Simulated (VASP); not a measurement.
# BaO (Fm-3m) in VASP: a series of runs

BaO is run at these levels: LDA; tasks: single point.

All numbers are computed with VASP 6.6.1; they aren't measurements. Logs are shortened: lines on timing, memory, paths and dates and some standing lists are left out, and cuts for length are marked.

### Step 1. The cell of the first run

Symmetry: Fm-3m, No. 225, cubic system. Conventional cell: a = 5.389 Å, b = 5.389 Å, c = 5.389 Å, α = 90.00°, β = 90.00°, γ = 90.00°. Ba (site symmetry m-3m) has 6 O at 2.69 Å within 3.6 Å. Within 3.6 Å of O (site symmetry m-3m) lie 6 Ba at 2.69 Å.

### Step 2. Single point, LDA (19.56 Å³/atom)

File INCAR:

```
SYSTEM = BaO
PREC = Accurate
ENCUT = 600
EDIFF = 1E-6
ISMEAR = -1
SIGMA = 0.02
LREAL = .False.
LASPH = .True.
NELM = 120
ALGO = Normal
ISIF = 2
LWAVE = .False.
LCHARG = .True.
GGA = CA
LELF = .True.
LVHAR = .True.
NBANDS = 15
GGA_COMPAT = .False.
```

File KPOINTS:

```
regular mesh
0
Gamma
  8 8 8
  0 0 0
```

File POSCAR:

```
BaO
1.0
    0.0000000000      2.6943393494      2.6943393494
    2.6943393494      0.0000000000      2.6943393494
    2.6943393494      2.6943393494      0.0000000000
Ba O
1 1
Direct
    0.0000000000      0.0000000000      0.0000000000
    0.5000000000      0.5000000000      0.5000000000
```

Potentials or basis: VASP PAW LDA potentials, release 64 (Ba_sv, O).

Run with:

```bash
$ cat potpaw_LDA.64/Ba_sv/POTCAR potpaw_LDA.64/O/POTCAR > POTCAR
$ mpirun -np 1 vasp_std > vasp.out
```

OUTCAR:

```text
SYSTEM = BaO
   PREC = Accurate
   ENCUT = 600
   EDIFF = 1E-6
   ISMEAR = -1
   LREAL = .False.
   LASPH = .True.
   NELM = 120
   ISIF = 2
   GGA = CA

 ion  position               nearest neighbor table
   1  0.000  0.000  0.000-   2 2.69   2 2.69   2 2.69   2 2.69   2 2.69   2 2.69
   2  0.500  0.500  0.500-   1 2.69   1 2.69   1 2.69   1 2.69   1 2.69   1 2.69

  LATTYP: Found a face centered cubic cell.
 ALAT       =     5.3886786988

  Lattice vectors:

 A1 = (   0.0000000000,   2.6943393494,   2.6943393494)
 A2 = (   2.6943393494,   0.0000000000,   2.6943393494)
 A3 = (   2.6943393494,   2.6943393494,   0.0000000000)

Analysis of symmetry for initial positions (statically):
=====================================================================
 Subroutine PRICEL returns:
 Original cell was already a primitive cell.

 Routine SETGRP: Setting up the symmetry group for a
 face centered cubic supercell.

 Subroutine GETGRP returns: Found 48 space group operations
 (whereof 48 operations were pure point group operations)
 out of a pool of 48 trial point group operations.

The static configuration has the point symmetry O_h .

Analysis of symmetry for dynamics (positions and initial velocities):
=====================================================================
 Subroutine PRICEL returns:
 Original cell was already a primitive cell.

 Routine SETGRP: Setting up the symmetry group for a
 face centered cubic supercell.

 Subroutine GETGRP returns: Found 48 space group operations
 (whereof 48 operations were pure point group operations)
 out of a pool of 48 trial point group operations.

The dynamic configuration has the point symmetry O_h .

 Subroutine INISYM returns: Found 48 space group operations
 (whereof 48 operations are pure point group operations),
 and found     1 'primitive' translations

----------------------------------------------------------------------------------------

                                     Primitive cell

  volume of cell :      39.1189

  direct lattice vectors                    reciprocal lattice vectors
     0.000000000  2.694339349  2.694339349    -0.185574249  0.185574249  0.185574249
     2.694339349  0.000000000  2.694339349     0.185574249 -0.185574249  0.185574249
     2.694339349  2.694339349  0.000000000     0.185574249  0.185574249 -0.185574249

  length of vectors
     3.810371250  3.810371250  3.810371250     0.321424027  0.321424027  0.321424027

  position of ions in fractional coordinates (direct lattice)
     0.000000000  0.000000000  0.000000000
     0.500000000  0.500000000  0.500000000

  ion indices of the primitive-cell ions
   primitive index   ion index
                 1           1
                 2           2

----------------------------------------------------------------------------------------

 KPOINTS: regular mesh

Automatic generation of k-mesh.
 Grid dimensions read from file:
 generate k-points for:    8    8    8

 Generating k-lattice:

  Cartesian coordinates                     Fractional coordinates (reciprocal lattice)
    -0.023196781  0.023196781  0.023196781     0.125000000  0.000000000  0.000000000
     0.023196781 -0.023196781  0.023196781     0.000000000  0.125000000  0.000000000
     0.023196781  0.023196781 -0.023196781     0.000000000  0.000000000  0.125000000

  Length of vectors
     0.040178003  0.040178003  0.040178003

  Shift w.r.t. Gamma in fractional coordinates (k-lattice)
     0.000000000  0.000000000  0.000000000

 Subroutine IBZKPT returns following result:
 ===========================================

 Found     29 irreducible k-points:

 Following reciprocal coordinates:
            Coordinates               Weight
  0.000000  0.000000  0.000000      1.000000
  0.125000  0.000000  0.000000      8.000000
  0.250000  0.000000  0.000000      8.000000
  0.375000  0.000000  0.000000      8.000000
  0.500000  0.000000  0.000000      4.000000
  0.125000  0.125000  0.000000      6.000000
[... 16 lines left out ...]
  0.500000  0.250000  0.125000     48.000000
 -0.375000  0.250000  0.125000     24.000000
 [... further k-points ...]
   k-points           NKPTS =     29   k-points in BZ     NKDIM =     29   number of bands    NBANDS=     15
   number of dos      NEDOS =    301   number of ions     NIONS =      2
   total plane-waves  NPLWV =  27000
   dimension x,y,z NGX =    30 NGY =   30 NGZ =   30
   dimension x,y,z NGXF=    60 NGYF=   60 NGZF=   60
   ions per type =               1   1
   NGX,Y,Z   is equivalent  to a cutoff of  13.09, 13.09, 13.09 a.u.
   NGXF,Y,Z  is equivalent  to a cutoff of  26.18, 26.18, 26.18 a.u.
 SYSTEM =  BaO
   PREC   = accura    normal or accurate (medium, high low for compatibility)
   ISTART =      0    job   : 0-new  1-cont  2-samecut
   ICHARG =      2    charge: 1-file 2-atom 10-const
   ISPIN  =      1    spin polarized calculation?
   LNONCOLLINEAR =      F non collinear calculations
   LSORBIT =      F    spin-orbit coupling
   LASPH  =      T    aspherical Exc in radial PAW
   ENCUT  =  600.0 eV  44.10 Ry    6.64 a.u.   7.61  7.61  7.61*2*pi/ulx,y,z
   NELM   =    120;   NELMIN=  2; NELMDL= -5     # of ELM steps
   EDIFF  = 0.1E-05   stopping-criterion for ELM
   LREAL  =      F    real-space projection
   EDIFFG = 0.1E-04   stopping-criterion for IOM
   NSW    =      0    number of steps for IOM
   IBRION =     -1    ionic relax: 0-MD 1-quasi-New 2-CG
   NFREE  =      0    steps in history (QN), initial steepest desc. (CG)
   ISIF   =      2    stress and relaxation
   ISYM   =      2    0-nonsym 1-usesym 2-fastsym
   POTIM  = 0.5000    time-step for ionic-motion
   TEBEG  =    0.0;   TEEND  =   0.0 temperature during run
   PSTRESS=    0.0 pullay stress
   NELECT =      16.0000    total number of electrons
   NUPDOWN=      -1.0000    fix difference up-down
   EMIN   =  10.00;   EMAX   =-10.00  energy-range for DOS
   EFERMI =   0.00;   METHOD = LEGACY
   ISMEAR =    -1;   SIGMA  =   0.02  broadening in eV -4-tet -1-fermi 0-gaus
   EFERMI_NEDOS =   21; number of points for ismear=-14 and -15
   IALGO  =     38    algorithm
   IMIX   =      4    mixing-type and parameters
     AMIX     =   0.40;   BMIX     =  1.00
     AMIX_MAG =   1.60;   BMIX_MAG =  1.00
  volume/ion in A,a.u.               =      19.56       131.99
  Fermi-wavevector in a.u.,A,eV,Ry     =   1.215213  2.296420 20.092315  1.476743
  Thomas-Fermi vector in A             =   2.350608
   LORBIT       =      0    0 simple, 1 ext, 2 COOP (PROOUT), +10 PAW based schemes
   GGA     = CA    functional components
   LHFCALC =     F    Hartree Fock is set to
   AEXX    =    0.0000 exact exchange contribution
   IVDW    =     0    specifies the selected vdW correction
   LEPSILON=     F    determine dielectric tensor
   LRPA    =     F    only Hartree local field effects (RPA)
 non-spin polarized calculation
  energy-cutoff  :      600.00
  volume of cell :       39.12
 maximum number of plane-waves:      1323
   NGX = 15   NGY = 15   NGZ = 15

 number of electron      15.9999997 magnetization

 Free energy of the ion-electron system (eV)
  ---------------------------------------------------
  ext. energy  EPLUGINS =         0.00000000
  ---------------------------------------------------
  free energy    TOTEN  =       -13.08264261 eV

  energy without entropy =      -13.08264261  energy(sigma->0) =      -13.08264261

 E-fermi :   2.5882     XC(G=0): -10.4476

 val. band max:        2.1744224542   @ k =   0.5000   0.5000   0.0000
 cond. band min:       3.6593886859   @ k =   0.5000   0.5000   0.0000
 fundamental gap:      1.4849662316
 Fermi energy:         2.5882202600

 k-point     1 :       0.0000    0.0000    0.0000
  band No.  band energies     occupation
      1     -23.6549      2.00000
      2     -12.7906      2.00000
      3      -7.9778      2.00000
      4      -7.9778      2.00000
      5      -7.9778      2.00000
      6       1.5663      2.00000
      7       1.5663      2.00000
      8       1.5663      2.00000
      9       5.8375      0.00000
     10       6.6797      0.00000
     11       6.6797      0.00000
     12       6.6797      0.00000
     13       9.2124      0.00000
     14       9.2124      0.00000
     15      11.8505      0.00000

 k-point     2 :       0.1250    0.0000    0.0000
  band No.  band energies     occupation
      1     -23.6030      2.00000
      2     -12.9431      2.00000
      3      -8.0112      2.00000
      4      -7.9996      2.00000
      5      -7.9996      2.00000
      6       1.1949      2.00000
      7       1.3276      2.00000
      8       1.3276      2.00000
      9       6.4231      0.00000
     10       6.6387      0.00000
     11       7.0030      0.00000
     12       7.0030      0.00000
     13       9.6763      0.00000
     14       9.6763      0.00000
     15      12.9291      0.00000

 k-point     3 :       0.2500    0.0000    0.0000
  band No.  band energies     occupation
      1     -23.4731      2.00000
      2     -13.3107      2.00000
      3      -8.0855      2.00000
      4      -8.0507      2.00000
      5      -8.0507      2.00000
      6       0.4974      2.00000
      7       0.8253      2.00000
      8       0.8253      2.00000
      9       6.4556      0.00000
     10       7.8839      0.00000
     11       7.8839      0.00000
     12       8.2100      0.00000
     13      10.8117      0.00000
     14      10.8117      0.00000
     15      15.2789      0.00000
[... 343 lines left out ...]
 k-point    23 :       0.5000    0.2500    0.1250
  band No.  band energies     occupation
      1     -23.2709      2.00000
      2     -13.5415      2.00000
      3      -8.7824      2.00000
      4      -8.5798      2.00000
      5      -8.1003      2.00000
      6       0.3578      2.00000
      7       0.6481      2.00000
      8       1.4139      2.00000
      9       6.0760      0.00000
     10       8.2331      0.00000
     11       9.7738      0.00000
     12       9.9554      0.00000
     13      12.1500      0.00000
     14      13.6928      0.00000
     15      15.3334      0.00000

 k-point    24 :      -0.3750    0.2500    0.1250
  band No.  band energies     occupation
      1     -23.2247      2.00000
      2     -13.6141      2.00000
      3      -8.8083      2.00000
      4      -8.7742      2.00000
      5      -8.0825      2.00000
      6       0.2165      2.00000
      7       0.9961      2.00000
      8       1.0448      2.00000
      9       6.9174      0.00000
     10       7.5598      0.00000
     11      10.2746      0.00000
     12      10.4554      0.00000
     13      12.7959      0.00000
     14      14.3851      0.00000
     15      14.7730      0.00000

 [... further k-points ...]

------------------------ aborting loop because EDIFF is reached ----------------------------------------

  FORCE on cell =-STRESS in cart. coord.  units (eV):
  Direction    XX          YY          ZZ          XY          YZ          ZX
  --------------------------------------------------------------------------------------
  -------------------------------------------------------------------------------------
  Total        1.1534410      1.1534410      1.1534410      0.0000000      0.0000000      0.0000000
  in kB       47.2409995     47.2409995     47.2409995      0.0000000      0.0000000      0.0000000
  external PRESSURE =      47.2409995 kB  Pullay stress =       0.0000000 kB

 VOLUME and BASIS-vectors are now :
 -----------------------------------------------------------------------------
  energy-cutoff  :      600.00
  volume of cell :       39.12
      direct lattice vectors                 reciprocal lattice vectors
     0.000000000  2.694339349  2.694339349    -0.185574249  0.185574249  0.185574249
     2.694339349  0.000000000  2.694339349     0.185574249 -0.185574249  0.185574249
     2.694339349  2.694339349  0.000000000     0.185574249  0.185574249 -0.185574249

 POSITION                                       TOTAL-FORCE (eV/Angst)
 -----------------------------------------------------------------------------------
      0.00000      0.00000      0.00000         0.000000      0.000000     -0.000000
      2.69434      2.69434      2.69434         0.000000      0.000000      0.000000
 -----------------------------------------------------------------------------------
    total drift:                                0.000000      0.000000      0.000000

  FREE ENERGIE OF THE ION-ELECTRON SYSTEM (eV)
  ---------------------------------------------------
  free  energy   TOTEN  =       -13.0826426108 eV

  energy  without entropy=      -13.0826426108  energy(sigma->0) =      -13.08264261
```

It took 22 s on 1 thread of Intel Xeon Platinum 8259CL at 2.50GHz (Skylake/Cascade Lake), shared host; peak memory 0.16 GiB.

Results:

```
Free energy            : -13.0826 eV
Pressure               : 4.7 GPa
Band gap on the k mesh : 1.49 eV
```

Levels at points of the mesh, in eV from the valence-band top:
```csv
k point,band 5,band 6,band 7,band 8,band 9,band 10,band 11,band 12
"(0.00, 0.00, 0.00)",-10.15,-0.61,-0.61,-0.61,3.66,4.51,4.51,4.51
"(0.50, 0.00, 0.00)",-10.29,-2.45,-1.94,-1.94,4.87,7.34,7.34,8.37
"(0.50, 0.50, 0.00)",-10.92,-0.30,-0.30,0.00,1.49,6.26,9.26,9.65
```

Caveat: the cell stands under pressure; spin-orbit coupling is left out, which moves the levels of the heavy elements.

### Step 3. Single point, LDA (20.17 Å³/atom)

This run uses another cell than the first one, of 20.17 Å³/atom.

File INCAR:

```
PREC = Accurate
ENCUT = 600
EDIFF = 1E-6
ISMEAR = -1
SIGMA = 0.02
LREAL = F
LASPH = T
NELM = 120
ALGO = Normal
ISIF = 2
LWAVE = F
LCHARG = F
NBANDS = 15
GGA_COMPAT = F
```

File KPOINTS:

```
Automatic mesh
0
Gamma
  8 8 8
```

File POSCAR:

```
BaO
1.0
    0.0000000000      2.7222203229      2.7222203229
    2.7222203229      0.0000000000      2.7222203229
    2.7222203229      2.7222203229      0.0000000000
Ba O
1 1
Direct
    0.0000000000      0.0000000000      0.0000000000
    0.5000000000      0.5000000000      0.5000000000
```

Potentials or basis: VASP PAW LDA potentials, release 64 (Ba_sv, O).

Run with:

```bash
$ cat potpaw_LDA.64/Ba_sv/POTCAR potpaw_LDA.64/O/POTCAR > POTCAR
$ mpirun -np 1 vasp_std > vasp.out
```

Wall time 17 s (1 thread of Intel Xeon Platinum 8259CL at 2.50GHz (Skylake/Cascade Lake), shared host); peak memory 0.16 GiB.

It converged, with:

* Free energy: -13.1080 eV
* Pressure: 1.7 GPa
* Band gap on the k mesh: 1.62 eV

Levels at points of the mesh, in eV from the valence-band top:
| k point | band 4 | band 5 | band 6 | band 7 | band 8 | band 9 | band 10 | band 11 | band 12 | band 13 |
| --- | --- | --- | --- | --- | --- | --- | --- | --- | --- | --- |
| (0.00, 0.00, 0.00) | -10.18 | -10.18 | -0.51 | -0.51 | -0.51 | 3.54 | 4.55 | 4.55 | 4.55 | 7.00 |
| (0.50, 0.00, 0.00) | -10.32 | -10.32 | -2.30 | -1.77 | -1.77 | 4.86 | 7.26 | 7.26 | 8.22 | 10.93 |
| (0.50, 0.50, 0.00) | -10.89 | -10.89 | -0.25 | -0.25 | 0.00 | 1.62 | 6.14 | 9.14 | 9.47 | 10.11 |

Caveat: spin-orbit coupling is left out, which moves the levels of the heavy elements.

### Step 4. Single point, LDA (21.42 Å³/atom)

This run uses another cell than the first one, of 21.42 Å³/atom.

File INCAR:

```
SYSTEM = BaO
PREC = Accurate
ENCUT = 600
EDIFF = 1E-6
ISMEAR = -1
SIGMA = 0.02
LREAL = .False.
LASPH = .True.
NELM = 120
ALGO = Normal
ISIF = 2
LWAVE = .False.
LCHARG = .False.
GGA = CA
NBANDS = 15
GGA_COMPAT = .False.
```

File KPOINTS:

```
Automatic mesh
0
Gamma
  8 8 8
  0 0 0
```

File POSCAR:

```
BaO
1.0
    0.0000000000      2.7772294936      2.7772294936
    2.7772294936      0.0000000000      2.7772294936
    2.7772294936      2.7772294936      0.0000000000
Ba O
1 1
Direct
    0.0000000000      0.0000000000      0.0000000000
    0.5000000000      0.5000000000      0.5000000000
```

Potentials or basis: VASP PAW LDA potentials, release 64 (Ba_sv, O).

Run with:

```bash
$ cat potpaw_LDA.64/Ba_sv/POTCAR potpaw_LDA.64/O/POTCAR > POTCAR
$ mpirun -np 1 vasp_std > vasp.out
```

OUTCAR:

```text
SYSTEM = BaO
   PREC = Accurate
   ENCUT = 600
   EDIFF = 1E-6
   ISMEAR = -1
   LREAL = .False.
   LASPH = .True.
   NELM = 120
   ISIF = 2
   GGA = CA

 ion  position               nearest neighbor table
   1  0.000  0.000  0.000-   2 2.78   2 2.78   2 2.78   2 2.78   2 2.78   2 2.78
   2  0.500  0.500  0.500-   1 2.78   1 2.78   1 2.78   1 2.78   1 2.78   1 2.78

  LATTYP: Found a face centered cubic cell.
 ALAT       =     5.5544589872

  Lattice vectors:

 A1 = (   0.0000000000,   2.7772294936,   2.7772294936)
 A2 = (   2.7772294936,   0.0000000000,   2.7772294936)
 A3 = (   2.7772294936,   2.7772294936,   0.0000000000)

Analysis of symmetry for initial positions (statically):
=====================================================================
 Subroutine PRICEL returns:
 Original cell was already a primitive cell.

 Routine SETGRP: Setting up the symmetry group for a
 face centered cubic supercell.

 Subroutine GETGRP returns: Found 48 space group operations
 (whereof 48 operations were pure point group operations)
 out of a pool of 48 trial point group operations.

The static configuration has the point symmetry O_h .

[... 173 lines left out ...]
      6       1.1311      2.00000
      7       1.1311      2.00000
      8       1.1311      2.00000
      9       4.7660      0.00000
     10       6.0824      0.00000
     11       6.0824      0.00000
     12       6.0824      0.00000
     13       8.3756      0.00000
     14       8.3756      0.00000
[... 401 lines left out ...]
      2     -13.7814      2.00000
      3      -9.4356      2.00000
      4      -9.4199      2.00000
      5      -8.9011      2.00000
      6      -0.0856      2.00000
      7       0.5360      2.00000
      8       0.6099      2.00000
      9       6.2115      0.00000
     10       6.8154      0.00000
     11       9.2454      0.00000
     12       9.2876      0.00000
     13      11.5074      0.00000
     14      13.0690      0.00000
     15      13.3459      0.00000

 [... further k-points ...]

------------------------ aborting loop because EDIFF is reached ----------------------------------------

  FORCE on cell =-STRESS in cart. coord.  units (eV):
  Direction    XX          YY          ZZ          XY          YZ          ZX
  --------------------------------------------------------------------------------------
  -------------------------------------------------------------------------------------
  Total       -0.8543340     -0.8543340     -0.8543340      0.0000000      0.0000000      0.0000000
  in kB      -31.9501541    -31.9501541    -31.9501541      0.0000000      0.0000000      0.0000000
  external PRESSURE =     -31.9501541 kB  Pullay stress =       0.0000000 kB

 VOLUME and BASIS-vectors are now :
 -----------------------------------------------------------------------------
  energy-cutoff  :      600.00
  volume of cell :       42.84
      direct lattice vectors                 reciprocal lattice vectors
     0.000000000  2.777229494  2.777229494    -0.180035536  0.180035536  0.180035536
     2.777229494  0.000000000  2.777229494     0.180035536 -0.180035536  0.180035536
     2.777229494  2.777229494  0.000000000     0.180035536  0.180035536 -0.180035536

 POSITION                                       TOTAL-FORCE (eV/Angst)
 -----------------------------------------------------------------------------------
      0.00000      0.00000      0.00000         0.000000     -0.000000     -0.000000
      2.77723      2.77723      2.77723        -0.000000      0.000000      0.000000
 -----------------------------------------------------------------------------------
    total drift:                                0.000000     -0.000000      0.000000

  FREE ENERGIE OF THE ION-ELECTRON SYSTEM (eV)
  ---------------------------------------------------
  free  energy   TOTEN  =       -13.0962732098 eV

  energy  without entropy=      -13.0962732098  energy(sigma->0) =      -13.09627321
```

Wall time 19 s (1 thread of Intel Xeon Platinum 8259CL at 2.50GHz (Skylake/Cascade Lake), shared host); peak memory 0.16 GiB.

Results:

```yaml
Free_energy: -13.0963 eV
Pressure: -3.2 GPa
Band_gap_on_the_k_mesh: 1.86 eV
```

Caveat: the cell stands under tension; spin-orbit coupling is left out, which moves the levels of the heavy elements. A k mesh can miss the band edges.

[end of part 1 of 2]
